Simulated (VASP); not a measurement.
# Al3BSb2 (P3m1) in VASP: notebook, part 3 of 3

VASP 6.6.1. The steps go on from the part before.

**4. Relaxation of cell and atoms, PBE**

This run uses another cell than the first one, of 18.20 Å³/atom.

File INCAR:

```
PREC = Accurate
ENCUT = 500
EDIFF = 1E-7
ISMEAR = 0
SIGMA = 0.2
LREAL = False
LASPH = True
NELM = 120
ALGO = Normal
ISIF = 3
LWAVE = False
LCHARG = False
GGA = PE
IBRION = 2
NSW = 36
EDIFFG = -0.08
GGA_COMPAT = False
NELMIN = 4
```

File KPOINTS:

```
regular mesh
0
Gamma
  5 5 2
```

File POSCAR:

```
Al3BSb2
1.0
    3.7200000000      0.0000000000      0.0000000000
   -1.8600000000      3.2216145000      0.0000000000
    0.0000000000      0.0000000000      9.1100000000
Al B Sb
3 1 2
Direct
    0.6666666700      0.3333333300      0.9167000000
    0.0000000000      0.0000000000      0.2500000000
    0.3333333300      0.6666666700      0.5833000000
    0.0000000000      0.0000000000      0.0000000000
    0.6666666700      0.3333333300      0.6667000000
    0.3333333300      0.6666666700      0.3333000000
```

Potentials or basis: VASP PAW PBE potentials, release 64 (Al, B, Sb).

Launch:

```console
cat potpaw_PBE.64/Al/POTCAR potpaw_PBE.64/B/POTCAR potpaw_PBE.64/Sb/POTCAR > POTCAR
mpirun -np 1 vasp_std > vasp.out
```

OUTCAR:

```text
PREC = Accurate
   ENCUT = 500
   EDIFF = 1E-7
   ISMEAR = 0
   LREAL = False
   LASPH = True
   NELM = 120
   ISIF = 3
   GGA = PE
   IBRION = 2
   NSW = 36
   EDIFFG = -0.08
   NELMIN = 4

 ion  position               nearest neighbor table
   1  0.667  0.333  0.917-   5 2.28   4 2.28   4 2.28   4 2.28
   2  0.000  0.000  0.250-   4 2.28   6 2.28   6 2.28   6 2.28
   3  0.333  0.667  0.583-   6 2.28   5 2.28   5 2.28   5 2.28
   4  0.000  0.000  0.000-   2 2.28   1 2.28   1 2.28   1 2.28
   5  0.667  0.333  0.667-   1 2.28   3 2.28   3 2.28   3 2.28   6 3.72   6 3.72   6 3.72
   6  0.333  0.667  0.333-   3 2.28   2 2.28   2 2.28   2 2.28   5 3.72   5 3.72   5 3.72

  LATTYP: Found a hexagonal cell.
 ALAT       =     3.7200000000
 C/A-ratio  =     2.4489247312

  Lattice vectors:

 A1 = (   3.7200000000,   0.0000000000,   0.0000000000)
 A2 = (  -1.8600000000,   3.2216145000,   0.0000000000)
 A3 = (   0.0000000000,   0.0000000000,   9.1100000000)

Analysis of symmetry for initial positions (statically):
=====================================================================
 Subroutine PRICEL returns:
 Original cell was already a primitive cell.

 Routine SETGRP: Setting up the symmetry group for a
 hexagonal supercell.

 Subroutine GETGRP returns: Found  6 space group operations
[... 149 lines left out ...]

--------------------------------------- Ionic step        1  -------------------------------------------

 number of electron      22.0000000 magnetization

 Free energy of the ion-electron system (eV)
  ---------------------------------------------------
  ext. energy  EPLUGINS =         0.00000000
  ---------------------------------------------------
  free energy    TOTEN  =       -17.74785411 eV

  energy without entropy =      -17.71077583  energy(sigma->0) =      -17.72931497

 E-fermi :   7.4842     XC(G=0): -10.0535

 val. band max:        7.4475960556   @ k =   0.2000  -0.0000   0.5000
 cond. band min:       7.5138809796   @ k =   0.4000  -0.0000   0.5000
 fundamental gap:      0.0662849240
 Fermi energy:         7.4842356583
[... 469 lines left out ...]
      2      -4.8933      2.00000
      3      -2.0054      2.00000
      4      -1.3844      2.00000
      5      -0.5602      2.00000
      6      -0.0090      2.00000
      7       0.9646      2.00000
      8       1.5591      2.00000
      9       1.7125      2.00000
     10       2.4285      2.00000
     11       3.0151      2.00000
     12       3.5355      1.95737
     13       7.1714      0.00000
     14       7.3202      0.00000
     15       7.7043      0.00000

[... ionic steps 4 to 12 ...]

--------------------------------------- Ionic step       13  -------------------------------------------

 number of electron      21.9999999 magnetization

------------------------ aborting loop because EDIFF is reached ----------------------------------------
[... 75 lines left out ...]
--------------------------------------- Ionic step       15  -------------------------------------------

 number of electron      22.0000000 magnetization

 Free energy of the ion-electron system (eV)
  ---------------------------------------------------
  ext. energy  EPLUGINS =         0.00000000
  ---------------------------------------------------
  free energy    TOTEN  =       -24.27398349 eV

  energy without entropy =      -24.21301127  energy(sigma->0) =      -24.24349738

 E-fermi :   4.9994     XC(G=0):  -9.1022

 val. band max:        4.9369255056   @ k =   0.4000  -0.0000   0.0000
 cond. band min:       5.0054407794   @ k =   0.2000  -0.0000   0.5000
 fundamental gap:      0.0685152738
 Fermi energy:         4.9993517050
[... 211 lines left out ...]
  FREE ENERGIE OF THE ION-ELECTRON SYSTEM (eV)
  ---------------------------------------------------
  free  energy   TOTEN  =       -24.2739834925 eV

  energy  without entropy=      -24.2130112731  energy(sigma->0) =      -24.24349738

 reached required accuracy - stopping structural energy minimisation
```

OSZICAR:

```text
N       E                     dE             d eps       ncg     rms          rms(c)
DAV:   1     0.858374341880E+02    0.85837E+02   -0.80628E+03   300   0.117E+03
DAV:   2    -0.139565748647E+02   -0.99794E+02   -0.97754E+02   400   0.172E+02
DAV:   3    -0.186952228554E+02   -0.47386E+01   -0.46252E+01   363   0.429E+01
[... 170 lines left out ...]
DAV:   4    -0.242739876947E+02    0.32610E-04   -0.15256E-04   384   0.547E-02    0.134E-02
DAV:   5    -0.242739836045E+02    0.40902E-05   -0.27100E-05   398   0.236E-02    0.939E-03
DAV:   6    -0.242739831724E+02    0.43214E-06   -0.25199E-06   370   0.902E-03    0.602E-03
DAV:   7    -0.242739834280E+02   -0.25556E-06   -0.10157E-06   356   0.531E-03    0.188E-03
DAV:   8    -0.242739834925E+02   -0.64552E-07   -0.67614E-08   164   0.162E-03
  15 F= -.24273983E+02 E0= -.24243497E+02  d E =-.137015E-02
```

CONTCAR:

```text
Al3BSb2
   1.00000000000000
     3.8953384648991665   -0.0000000000000000    0.0000000000000000
    -1.9476692324495832    3.3734620646651243   -0.0000000000000000
     0.0000000000000000    0.0000000000000000   10.7590093883896785
  Al              B               Sb
     3     1     2
Direct
     0.6666666699999979    0.3333333300000021    0.9744110433776589
     0.0000000000000000    0.0000000000000000    0.1834370298094462
     0.3333333300000021    0.6666666699999979    0.5721780874511679
     0.0000000000000000    0.0000000000000000    0.9909683209120970
     0.6666666699999979    0.3333333300000021    0.7059005783549966
     0.3333333300000021    0.6666666699999979    0.3231049400946332

  0.00000000E+00  0.00000000E+00  0.00000000E+00
  0.00000000E+00  0.00000000E+00  0.00000000E+00
  0.00000000E+00  0.00000000E+00  0.00000000E+00
  0.00000000E+00  0.00000000E+00  0.00000000E+00
  0.00000000E+00  0.00000000E+00  0.00000000E+00
  0.00000000E+00  0.00000000E+00  0.00000000E+00
```

Run time: 5.2 min. Hardware: 1 thread of AMD EPYC 9R45 (Zen 5), shared host; peak memory 0.2 GiB.

What came out:

```
Free energy                           : -24.2740 eV
Relaxed volume                        : 23.56 Å³/atom
Relaxed cell                          : a = 3.895 Å, b = 3.895 Å, c = 10.759 Å, α = 90.00°, β = 90.00°, γ = 120.00°
Space group after relaxing (to 0.1 Å) : P3m1 (No. 156)
Energy gained by relaxing             : 1087.7 meV/atom
Ionic steps                           : 15
Pressure after relaxing               : 0.0 GPa
Largest force after relaxing          : 0.052 eV/Å
Band gap on the k mesh                : zero (bands 11 and 12 overlap by 1.89 eV)
```

Forces in eV/Å, atoms in the order of the input:
```
Al   0.000  0.000 -0.052
Al   0.000  0.000  0.000
Al   0.000  0.000  0.050
B    0.000  0.000 -0.011
Sb   0.000  0.000 -0.030
Sb   0.000  0.000  0.044
```

Step by step:
| step | energy change (eV) | largest force (eV/Å) | pressure (GPa) | volume (Å³) |
| --- | --- | --- | --- | --- |
| 1 | 0.0000 | 5.8049 | 44.07 | 109.18 |
| 2 | -4.0185 | 0.7379 | -8.34 | 208.91 |
| 3 | -5.7272 | 1.4777 | -1.40 | 159.38 |
| 4 | -5.7287 | 1.5246 | -1.04 | 158.25 |
| 5 | -5.7274 | 1.5716 | -0.67 | 157.15 |
| 6 | -5.9007 | 1.2600 | -0.36 | 154.94 |
| 7 | -6.0847 | 1.7053 | 1.31 | 149.01 |
| 8 | -6.0951 | 0.9511 | 0.72 | 150.55 |
| 9 | -6.2305 | 0.6967 | -0.13 | 151.11 |
| 10 | -6.3715 | 0.6253 | -1.70 | 152.17 |
| 11 | -6.4751 | 0.4937 | -0.81 | 146.96 |
| 12 | -6.5172 | 0.3297 | 0.40 | 141.23 |
| 13 | -6.5245 | 0.0913 | -0.31 | 142.18 |
| 14 | -6.5248 | 0.1032 | -0.21 | 142.03 |
| 15 | -6.5261 | 0.0522 | 0.03 | 141.38 |

Final structure:
```xyz
6
Lattice="3.8953 0.0000 0.0000 -1.9477 3.3735 0.0000 0.0000 0.0000 10.7590" Properties=species:S:1:pos:R:3 pbc="T T T"
Al    1.9477    1.1245   10.4837
Al    0.0000    0.0000    1.9736
Al    0.0000    2.2490    6.1561
B     0.0000    0.0000   10.6618
Sb    1.9477    1.1245    7.5948
Sb    0.0000    2.2490    3.4763
```

Levels at points of the mesh, in eV from the Fermi level:
```csv
k point,band 9,band 10,band 11,band 12,band 13,band 14
"(0.00, 0.00, 0.00)",0.77,0.77,1.30,1.30,1.73,3.75
"(0.00, 0.00, 0.50)",0.97,0.97,1.12,1.12,3.27,3.62
```

Caveat: the k points lie up to 0.37 Å⁻¹ apart in the final cell, too coarse for converged energies and pressures of a metal; the volume moved by over 15 % at a fixed basis, so the end points are rough; spin-orbit coupling is left out, which moves the levels of the heavy elements; the relaxation stopped at a loose force limit of 0.08 eV/Å, so its end isn't a converged minimum.

**5. Relaxation of cell and atoms, PBE**

This run uses another cell than the first one, of 21.18 Å³/atom.

File INCAR:

```
PREC = Accurate
ENCUT = 500
EDIFF = 1E-7
ISMEAR = 0
SIGMA = 0.2
LREAL = F
LASPH = T
NELM = 120
ALGO = Normal
ISIF = 3
LWAVE = F
LCHARG = F
GGA = PE
IBRION = 2
NSW = 36
EDIFFG = -0.08
GGA_COMPAT = F
NELMIN = 4
```

File KPOINTS:

```
Automatic mesh
0
Gamma
  4 4 3
```

File POSCAR:

```
Al3BSb2
1.0
    4.4963945600      0.0000000000      0.0000000000
   -2.2481972800      3.8939919200      0.0000000000
    0.0000000000      0.0000000000      7.2565283200
Al B Sb
3 1 2
Direct
    0.6666666700      0.3333333300      0.4574710100
    0.6666666700      0.3333333300      0.0718040000
    0.0000000000      0.0000000000      0.9322180200
    0.0000000000      0.0000000000      0.5398439800
    0.3333333300      0.6666666700      0.7181540100
    0.3333333300      0.6666666700      0.2805090000
```

Launch:

```console
cat potpaw_PBE.64/Al/POTCAR potpaw_PBE.64/B/POTCAR potpaw_PBE.64/Sb/POTCAR > POTCAR
mpirun -np 1 vasp_std > vasp.out
```

Wall time 6.1 min (1 thread of AMD EPYC 9R45 (Zen 5), shared host); peak memory 0.22 GiB.

It converged, with:

* Free energy: -23.7255 eV
* Relaxed volume: 20.17 Å³/atom
* Relaxed cell: a = 3.966 Å, b = 3.966 Å, c = 8.881 Å, α = 90.00°, β = 90.00°, γ = 120.00°
* Space group after relaxing (to 0.1 Å): P3m1 (No. 156)
* Energy gained by relaxing: 223.3 meV/atom
* Ionic steps: 36
* Pressure after relaxing: 0.1 GPa
* Largest force after relaxing: 0.079 eV/Å
* Band gap on the k mesh: zero (bands 11 and 12 overlap by 1.61 eV)

Forces in eV/Å, atoms in the order of the input:
```
Al   0.000  0.000 -0.011
Al   0.000  0.000 -0.028
Al   0.000  0.000 -0.005
B    0.000  0.000  0.079
Sb   0.000  0.000  0.024
Sb   0.000  0.000 -0.059
```

Stress tensor (GPa, compression positive):
```
 0.24  0.00  0.00
 0.00  0.24  0.00
 0.00  0.00 -0.25
```

The path:
```
step  energy change (eV)  largest force (eV/Å)  pressure (GPa)  volume (Å³)
   1              0.0000                0.7690           -3.85       127.05
   2             -0.3291                0.9365            0.13       117.86
   3             -0.3890                0.9448            2.95       113.26
   4             -0.6147                0.4664            2.14       113.93
   5             -0.7724                1.0909            2.99       114.56
   6             -0.9119                0.9245           -2.17       124.13
   7             -0.9120                0.9229           -2.25       124.34
   8             -1.0666                0.7429           -2.44       125.30
   9             -1.0363                0.7891           -1.70       127.40
  10             -1.1688                0.3297           -2.43       126.36
  11             -1.2247                0.4890            1.08       119.39
  12             -1.2265                0.4662            0.51       120.39
  13             -1.2589                0.3676            0.49       119.92
  14             -1.2931                0.2080            0.97       118.48
  15             -1.2949                0.1878            0.81       118.76
  16             -1.3037                0.1815           -0.80       121.66
  17             -1.3050                0.1825           -0.39       120.88
  18             -1.3110                0.1167           -0.11       120.46
  19             -1.3118                0.0841            0.03       120.27
  20             -1.3148                0.0892            0.14       120.23
  21             -1.3222                0.1875            0.51       120.12
  22             -1.3147                0.4403            1.05       119.86
  23             -1.3246                0.2563            0.67       120.07
  24             -1.3250                0.3355            0.82       119.99
  25             -1.3253                0.3020            0.76       120.02
  26             -1.3261                0.3052            0.72       120.11
  27             -1.3278                0.3142            0.59       120.37
  28             -1.3284                0.3289            0.33       120.89
  29             -1.3287                0.3239            0.43       120.69
  30             -1.3299                0.3076            0.35       120.82
  31             -1.3330                0.2582            0.11       121.18
  32             -1.3360                0.1576           -0.36       121.91
  33             -1.3360                0.1392           -0.44       122.05
  34             -1.3375                0.1138           -0.32       121.80
  35             -1.3396                0.0813            0.00       121.15
  36             -1.3397                0.0792            0.08       121.00
```

Final structure:
```
CELL_PARAMETERS angstrom
3.96639 0.00000 0.00000
-1.98320 3.43500 0.00000
0.00000 0.00000 8.88083
ATOMIC_POSITIONS crystal
Al 0.66667 0.33333 0.46437
Al 0.66667 0.33333 0.07636
Al 0.00000 0.00000 0.89578
B 0.00000 0.00000 0.60682
Sb 0.33333 0.66667 0.69899
Sb 0.33333 0.66667 0.25768
```

Levels at points of the mesh, in eV from the Fermi level:
```
           k point  band 7  band 8  band 9  band 10  band 11  band 12  band 13  band 14  band 15
(0.00, 0.00, 0.00)   -1.68   -0.40    0.37     0.37     1.41     1.41     2.27     2.51     2.67
(0.50, 0.00, 0.00)   -3.59   -2.15   -1.36    -1.23    -1.17    -0.20     0.78     0.89     2.18
```

Caveat: the k points lie up to 0.46 Å⁻¹ apart in the final cell, too coarse for converged energies and pressures of a metal; a cell axis changed by over 15 % at a fixed basis, so the end point is rough; spin-orbit coupling is left out, which moves the levels of the heavy elements; the relaxation stopped at a loose force limit of 0.08 eV/Å, so its end isn't a converged minimum.

**6. Summary**

| task | cell | k mesh | gap on the mesh (eV) | pressure (GPa) | relaxed volume (Å³/atom) | largest force (eV/Å) |
| --- | --- | --- | --- | --- | --- | --- |
| single point | a = 3.980, b = 3.980, c = 8.829 Å, angles 90.0, 90.0, 120.0°, 6 atoms, atomic positions A | 4 × 4 × 3 | none | 0.1 | - | 0.04 |
| single point | a = 3.922, b = 3.922, c = 10.537 Å, angles 90.0, 90.0, 120.0°, 6 atoms, atomic positions B | 5 × 5 × 2 | none | 0.6 | - | 0.06 |
| relaxation of cell and atoms | relaxed from a = 3.720, b = 3.720, c = 9.110 Å, angles 90.0, 90.0, 120.0°, 6 atoms, atomic positions C | 5 × 5 × 2 | none | 0.0 | 23.56 | 0.05 |
| relaxation of cell and atoms | relaxed from a = 4.496, b = 4.496, c = 7.257 Å, angles 90.0, 90.0, 120.0°, 6 atoms, atomic positions D | 4 × 4 × 3 | none | 0.1 | 20.17 | 0.08 |

Alike in all rows: level PBE; potentials or basis VASP PAW PBE potentials, release 64 (Al, B, Sb); no spin polarisation; cutoff (eV) 500; smearing gaussian 0.2 eV.

Caveats: all runs use coarse meshes; spin-orbit coupling is left out, which moves the levels of the heavy elements; the relaxation stopped at a loose force limit of 0.08 eV/Å, so its end isn't a converged minimum (at least some runs); the volume moved by over 15 % at a fixed basis, so the end points are rough (at least some runs); a cell axis changed by over 15 % at a fixed basis, so the end point is rough (at least some runs).

Total energies depend on the potentials used, so only differences within one code and one set of settings carry meaning.
